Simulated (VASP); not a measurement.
# InGa15As16 (I-43m) in VASP: single point with PBEsol

Aim: the single point of InGa15As16 with PBEsol.

Program: VASP 6.6.1. These are calculated values, not measurements. Logs are shortened: lines on timing, memory, paths and dates and some standing lists are left out, and cuts for length are marked.

## 1. The cell of the first run

The structure is cubic, space group I-43m (No. 217). Conventional cell: a = 11.374 Å, b = 11.374 Å, c = 11.374 Å, α = 90.00°, β = 90.00°, γ = 90.00°. In (site symmetry -43m) has 4 As at 2.60 Å within 3.4 Å. Ga (site symmetry m) has 4 As at 2.45 to 2.46 Å within 3.2 Å. Within 3.2 Å of Ga (site symmetry -42m) lie 4 As at 2.45 Å. Within 3.2 Å of As (site symmetry 3m) lie 3 Ga at 2.45 Å and 1 In at 2.60 Å. Within 3.2 Å of As (site symmetry m) lie 4 Ga at 2.45 to 2.46 Å.

## 2. Single point, PBEsol

Input file INCAR:

```
ALGO = Normal
EDIFF = 1E-6
ENCUT = 500
GGA = PS
GGA_COMPAT = False
ISIF = 2
ISMEAR = 0
KPAR = 4
LASPH = True
LCHARG = False
LREAL = Auto
LWAVE = False
NBANDS = 166
NELM = 120
PREC = Accurate
SIGMA = 0.1
```

Input file KPOINTS:

```
k-points
0
Gamma
  4 4 4
```

Input file POSCAR:

```
InGa15As16
1.0
    5.6871219396     -5.6871219396     -5.6871219396
   -5.6871219396     -5.6871219396      5.6871219396
   -5.6871219396      5.6871219396     -5.6871219396
In Ga As
1 15 16
Direct
    0.7500000000      0.0000000000      0.2500000000
    0.7500000000      0.2523954800     -0.0019227829
    0.7500000000      0.5000000000      0.7500000000
    0.4980772171      0.0000000000      0.5023954800
    0.7500000000      0.7480772171      0.5023954800
    0.4980772171      0.2523954800      0.2500000000
    0.4976045200      0.4956817372     -0.0023954800
    0.2500000000      0.0000000000      0.7500000000
    0.4976045200      0.7476045200      0.7456817372
    0.2543182628      0.2519227829      0.5019227829
    0.2500000000      0.5000000000      0.2500000000
    0.0023954800      0.0000000000     -0.0019227829
    0.2456817372      0.7476045200     -0.0023954800
    0.0019227829      0.2519227829      0.7543182628
    0.0019227829      0.5043182628      0.5019227829
    0.0023954800      0.7480772171      0.2500000000
    0.4858887408      0.7358887408     -0.0141112592
    0.4992583774      0.0000000000      0.7514935389
    0.5022351615      0.2507416226      0.5007416226
    0.2514935389      0.7492583774      0.2500000000
    0.4992583774      0.5014935389      0.2500000000
    0.2514935389      0.0000000000     -0.0007416226
    0.2485064611      0.2477648385      0.7485064611
    0.0007416226      0.7522351615      0.5007416226
    0.2485064611      0.4985064611      0.4977648385
    0.0141112592      0.0000000000      0.2500000000
    0.0007416226      0.2507416226      0.0022351615
    0.7500000000      0.7492583774      0.7514935389
   -0.0022351615      0.4985064611      0.7485064611
    0.7500000000      0.0000000000      0.5141112592
    0.7500000000      0.2641112592      0.2500000000
    0.7500000000      0.5014935389     -0.0007416226
```

Potentials or basis: VASP PAW PBE potentials, release 64 (In_d, Ga_d, As).

Launch:

```console
cat potpaw_PBE.64/In_d/POTCAR potpaw_PBE.64/Ga_d/POTCAR potpaw_PBE.64/As/POTCAR > POTCAR
mpirun -np 4 vasp_std > vasp.out
```

OUTCAR:

```text
EDIFF = 1E-6
   ENCUT = 500
   GGA = PS
   ISIF = 2
   ISMEAR = 0
   LASPH = True
   LREAL = Auto
   NELM = 120
   PREC = Accurate

 ion  position               nearest neighbor table
   1  0.750  0.000  0.250-  17 2.60  26 2.60  30 2.60  31 2.60
   2  0.750  0.252  0.998-  31 2.45  32 2.45  18 2.46  27 2.46
   3  0.750  0.500  0.750-  19 2.45  28 2.45  29 2.45  32 2.45
   4  0.498  0.000  0.502-  30 2.45  18 2.45  20 2.46  19 2.46
   5  0.750  0.748  0.502-  30 2.45  28 2.45  21 2.46  24 2.46
   6  0.498  0.252  0.250-  31 2.45  21 2.45  22 2.46  19 2.46
[... 24 lines left out ...]
  31  0.750  0.264  0.250-  15 2.45   6 2.45   2 2.45   1 2.60
  32  0.750  0.501  0.999-   2 2.45   3 2.45  16 2.46   7 2.46

  LATTYP: Found a body centered cubic cell.
 ALAT       =    11.3742438792

  Lattice vectors:

 A1 = (   5.6871219396,  -5.6871219396,  -5.6871219396)
 A2 = (  -5.6871219396,  -5.6871219396,   5.6871219396)
 A3 = (  -5.6871219396,   5.6871219396,  -5.6871219396)

Analysis of symmetry for initial positions (statically):
=====================================================================
 Subroutine PRICEL returns:
 Original cell was already a primitive cell.

 Routine SETGRP: Setting up the symmetry group for a
 body centered cubic supercell.

 Subroutine GETGRP returns: Found 24 space group operations
 (whereof  2 operations were pure point group operations)
 out of a pool of 48 trial point group operations.

The static configuration has the point symmetry C_1h.
 The point group associated with its full space group is T_d .

Analysis of symmetry for dynamics (positions and initial velocities):
=====================================================================
 Subroutine PRICEL returns:
 Original cell was already a primitive cell.

 Routine SETGRP: Setting up the symmetry group for a
 body centered cubic supercell.

 Subroutine GETGRP returns: Found 24 space group operations
 (whereof  2 operations were pure point group operations)
 out of a pool of 48 trial point group operations.

The dynamic configuration has the point symmetry C_1h.
 The point group associated with its full space group is T_d .

 Subroutine INISYM returns: Found 24 space group operations
 (whereof  2 operations are pure point group operations),
 and found     1 'primitive' translations

[... 137 lines left out ...]
   EDIFF  = 0.1E-05   stopping-criterion for ELM
   LREAL  =      T    real-space projection
   EDIFFG = 0.1E-04   stopping-criterion for IOM
   NSW    =      0    number of steps for IOM
   IBRION =     -1    ionic relax: 0-MD 1-quasi-New 2-CG
   NFREE  =      0    steps in history (QN), initial steepest desc. (CG)
   ISIF   =      2    stress and relaxation
   ISYM   =      2    0-nonsym 1-usesym 2-fastsym
   POTIM  = 0.5000    time-step for ionic-motion
   TEBEG  =    0.0;   TEEND  =   0.0 temperature during run
   PSTRESS=    0.0 pullay stress
   NELECT =     288.0000    total number of electrons
   NUPDOWN=      -1.0000    fix difference up-down
   EMIN   =  10.00;   EMAX   =-10.00  energy-range for DOS
   EFERMI =   0.00;   METHOD = LEGACY
   ISMEAR =     0;   SIGMA  =   0.10  broadening in eV -4-tet -1-fermi 0-gaus
   EFERMI_NEDOS =   21; number of points for ismear=-14 and -15
   IALGO  =     38    algorithm
   IMIX   =      4    mixing-type and parameters
     AMIX     =   0.40;   BMIX     =  1.00
     AMIX_MAG =   1.60;   BMIX_MAG =  1.00
  volume/ion in A,a.u.               =      22.99       155.16
  Fermi-wavevector in a.u.,A,eV,Ry     =   1.197549  2.263039 19.512421  1.434122
  Thomas-Fermi vector in A             =   2.333461
   LORBIT       =      0    0 simple, 1 ext, 2 COOP (PROOUT), +10 PAW based schemes
   GGA     = PS    functional components
   LHFCALC =     F    Hartree Fock is set to
   AEXX    =    0.0000 exact exchange contribution
   IVDW    =     0    specifies the selected vdW correction
   LEPSILON=     F    determine dielectric tensor
   LRPA    =     F    only Hartree local field effects (RPA)
 non-spin polarized calculation
 Gauss-broadening in eV      SIGMA  =   0.10
  energy-cutoff  :      500.00
  volume of cell :      735.76
 maximum number of plane-waves:     18780
   NGX = 35   NGY = 35   NGZ = 35

 number of electron     288.0000026 magnetization

 Free energy of the ion-electron system (eV)
  ---------------------------------------------------
  ext. energy  EPLUGINS =         0.00000000
  ---------------------------------------------------
  free energy    TOTEN  =      -144.76901176 eV

  energy without entropy =     -144.76883955  energy(sigma->0) =     -144.76892565

 E-fermi :   4.0015     XC(G=0):  -9.7222

 val. band max:        3.8126496066   @ k =   0.0000   0.0000   0.0000
 cond. band min:       4.1574379590   @ k =   0.0000   0.0000   0.0000
 fundamental gap:      0.3447883524
 Fermi energy:         4.0015257263

 k-point     1 :       0.0000    0.0000    0.0000
  band No.  band energies     occupation
      1     -11.0624      2.00000
      2     -11.0624      2.00000
      3     -11.0624      2.00000
      4     -11.0378      2.00000
      5     -11.0337      2.00000
      6     -11.0337      2.00000
[... 1261 lines left out ...]
    155       6.8979      0.00000
    156       6.9169      0.00000
 [bands above 156 left out]

------------------------ aborting loop because EDIFF is reached ----------------------------------------

  FORCE on cell =-STRESS in cart. coord.  units (eV):
  Direction    XX          YY          ZZ          XY          YZ          ZX
  --------------------------------------------------------------------------------------
  -------------------------------------------------------------------------------------
  Total        0.3282217      0.3282217      0.3282217     -0.0000000      0.0000000     -0.0000000
  in kB        0.7147270      0.7147270      0.7147270     -0.0000000      0.0000000     -0.0000000
  external PRESSURE =       0.7147270 kB  Pullay stress =       0.0000000 kB

 VOLUME and BASIS-vectors are now :
 -----------------------------------------------------------------------------
  energy-cutoff  :      500.00
  volume of cell :      735.76
      direct lattice vectors                 reciprocal lattice vectors
     5.687121940 -5.687121940 -5.687121940     0.000000000 -0.087917932 -0.087917932
    -5.687121940 -5.687121940  5.687121940    -0.087917932 -0.087917932  0.000000000
    -5.687121940  5.687121940 -5.687121940    -0.087917932  0.000000000 -0.087917932

 POSITION                                       TOTAL-FORCE (eV/Angst)
 -----------------------------------------------------------------------------------
      2.84356     -2.84356     -5.68712        -0.000000     -0.000000     -0.000000
     -2.84625     -0.02456     -8.50612        -0.007016      0.004020     -0.004020
     -2.84356     -2.84356     -5.68712        -0.000000     -0.000000     -0.000000
     -0.02456      0.02456     -5.68981         0.004020     -0.004020     -0.007016
     -2.84625     -5.66256     -2.86812        -0.007016     -0.004020      0.004020
     -0.02456     -2.84625     -2.81900         0.004020     -0.007016     -0.004020
[... 24 lines left out ...]
      1.34153     -4.34559     -4.18509         0.034744      0.034744     -0.034744
     -4.26962     -1.43449     -7.09619         0.009019     -0.004014      0.004014
 -----------------------------------------------------------------------------------
    total drift:                               -0.000014     -0.000028     -0.000014

  FREE ENERGIE OF THE ION-ELECTRON SYSTEM (eV)
  ---------------------------------------------------
  free  energy   TOTEN  =      -144.7690117589 eV

  energy  without entropy=     -144.7688395505  energy(sigma->0) =     -144.76892565
```

OSZICAR:

```text
N       E                     dE             d eps       ncg     rms          rms(c)
DAV:   1     0.356350007130E+04    0.35635E+04   -0.11424E+05  2758   0.239E+03
DAV:   2     0.757384609299E+03   -0.28061E+04   -0.27219E+04  2672   0.706E+02
DAV:   3    -0.469582916831E+02   -0.80434E+03   -0.75504E+03  3212   0.246E+02
DAV:   4    -0.140725439791E+03   -0.93767E+02   -0.91586E+02  3112   0.780E+01
DAV:   5    -0.147863460123E+03   -0.71380E+01   -0.70848E+01  3688   0.233E+01    0.130E+01
DAV:   6    -0.145244668176E+03    0.26188E+01   -0.60757E+00  3706   0.146E+01    0.673E+00
DAV:   7    -0.144778356119E+03    0.46631E+00   -0.28447E+00  3300   0.437E+00    0.214E+00
DAV:   8    -0.144762019573E+03    0.16337E-01   -0.46243E-01  3016   0.475E+00    0.722E-01
DAV:   9    -0.144768181466E+03   -0.61619E-02   -0.84604E-02  3594   0.212E+00    0.530E-01
DAV:  10    -0.144767719774E+03    0.46169E-03   -0.10065E-02  3480   0.148E+00    0.359E-01
DAV:  11    -0.144769039782E+03   -0.13200E-02   -0.10741E-02  3618   0.496E-01    0.520E-02
DAV:  12    -0.144768956978E+03    0.82804E-04   -0.20003E-03  3264   0.307E-01    0.379E-02
DAV:  13    -0.144769017009E+03   -0.60032E-04   -0.51492E-04  3612   0.769E-02    0.153E-02
DAV:  14    -0.144769009543E+03    0.74662E-05   -0.36391E-05  3928   0.102E-01    0.871E-03
DAV:  15    -0.144769010368E+03   -0.82469E-06   -0.19221E-05  3034   0.344E-02    0.323E-03
DAV:  16    -0.144769011653E+03   -0.12847E-05   -0.78758E-06  2640   0.106E-02    0.176E-03
DAV:  17    -0.144769011759E+03   -0.10633E-06   -0.90400E-07  1598   0.513E-03
   1 F= -.14476901E+03 E0= -.14476893E+03  d E =-.172208E-03
```

Run time: 9.7 min. Hardware: 4 MPI ranks of AMD EPYC 7R43 (Zen 3), shared host; peak memory 1.1 GiB.

What came out:

```yaml
Free_energy: -144.7690 eV
Pressure: 0.1 GPa
Largest_force: 0.060 eV/Å
Band_gap_on_the_k_mesh: 0.34 eV
```

Forces on the atoms (eV/Å):
```
In   0.000  0.000  0.000
Ga  -0.007  0.004 -0.004
Ga   0.000  0.000  0.000
Ga   0.004 -0.004 -0.007
Ga  -0.007 -0.004  0.004
Ga   0.004 -0.007 -0.004
Ga  -0.004 -0.004  0.007
Ga   0.000  0.000  0.000
Ga  -0.004  0.007 -0.004
Ga   0.007  0.004  0.004
Ga   0.000  0.000  0.000
Ga  -0.004  0.004 -0.007
Ga   0.007 -0.004 -0.004
Ga   0.004  0.007  0.004
Ga   0.004  0.004  0.007
Ga  -0.004 -0.007  0.004
As  -0.035 -0.035 -0.035
As  -0.004  0.004  0.009
As  -0.009 -0.004 -0.004
As   0.004  0.009 -0.004
As  -0.004  0.009  0.004
As   0.004 -0.004  0.009
As   0.004  0.004 -0.009
As  -0.004 -0.004 -0.009
As   0.004 -0.009  0.004
As  -0.035  0.035  0.035
As  -0.004 -0.009 -0.004
As   0.009  0.004 -0.004
As  -0.009  0.004  0.004
As   0.035 -0.035  0.035
As   0.035  0.035 -0.035
As   0.009 -0.004  0.004
```

Caveat: semilocal functionals underestimate gaps, and a narrow one can read as zero; the PAW data sets were made with another functional, which shifts forces and pressure a little; spin-orbit coupling is left out, which moves the levels of the heavy elements.
